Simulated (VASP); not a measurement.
RaCl2, 3 atoms in the cell. Symmetry: P-3m1, No. 164, trigonal system. The conventional cell has a = 4.959 Å, b = 4.959 Å, c = 6.188 Å, α = 90.00°, β = 90.00°, γ = 120.00°. Within 4.2 Å of Ra (site symmetry -3m) lie 6 Cl at 3.18 Å. Cl (site symmetry 3m) has 3 Ra at 3.18 Å and 3 Cl at 3.99 Å within 4.2 Å. 

| Item | Value |
| --- | --- |
| Program | VASP 6.6.1 |
| Task | single point |
| Functional | PBE |
| Dispersion | D3(BJ) |
| Potentials or basis | VASP PAW PBE potentials, release 64 (Ra_sv, Cl) |
| Cutoff | 520 eV |
| k mesh | 6 × 6 × 4 |
| Occupations | gaussian, width 0.02 eV |
| Spin | no spin polarisation |
| Dipole correction | no |
| Further INCAR settings | ALGO = Normal; EDIFF = 1e-07; NBANDS = 19 |

Potentials or basis: VASP PAW PBE potentials, release 64 (Ra_sv, Cl).

Command:

```sh
$ cat potpaw_PBE.64/Ra_sv/POTCAR potpaw_PBE.64/Cl/POTCAR > POTCAR
$ mpirun -np 1 vasp_std > vasp.out
```

Hardware: 1 thread of Intel(R) Xeon(R) Platinum 8488C (Sapphire Rapids), on a shared host.

Problem. How long does it take, and how much memory?

Solution. Run time: 54 s on 1 thread of Intel(R) Xeon(R) Platinum 8488C (Sapphire Rapids), with other jobs on the host, peak memory 0.29 GiB. Counts: scf iterations 16, k points 24.
